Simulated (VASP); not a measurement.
Gd:

```
Gd
1.0
     0.00000    2.58582    2.58582
     2.58582    0.00000    2.58582
     2.58582    2.58582    0.00000
Gd
1
Direct
  0.00000 0.00000 0.00000
```

This isn't the form of Gd at room conditions, which is hcp.

Base run:

| Item | Value |
| --- | --- |
| Program | VASP 6.6.1 |
| Functional | PBE |
| Potentials or basis | VASP PAW PBE potentials, release 64 (Gd) |
| Cutoff | 520 eV |
| k mesh | 11 × 11 × 11 |
| Occupations | fermi-dirac, width 0.05 eV |
| Spin | collinear spin, ferromagnetic start |
| Starting moments | [9.77] μB |
| Fixed moment | 9.77 μB |

Its results: pressure 2.7 GPa; site moments Gd +7.66 μB.

The run is repeated on the same cell with these changes: fixed moment from 9.77 μB to 8.65 μB; moments at the start from [9.77] to [8.65]. What comes out?

Pressure 1.1 GPa; site moments Gd +7.33 μB.

Caveats: the total moment is fixed, so each spin has its own Fermi level and the state may be an excited one.

Cost: of two timed runs behind this (PBE single point), the shorter took 55 s of wall time and the longer 68 s, on one MPI rank of AMD EPYC 9R45 (Zen 5). Launch command: `mpirun -np 1 vasp_std > vasp.out`. The hosts were shared with other jobs, which can slow a run.
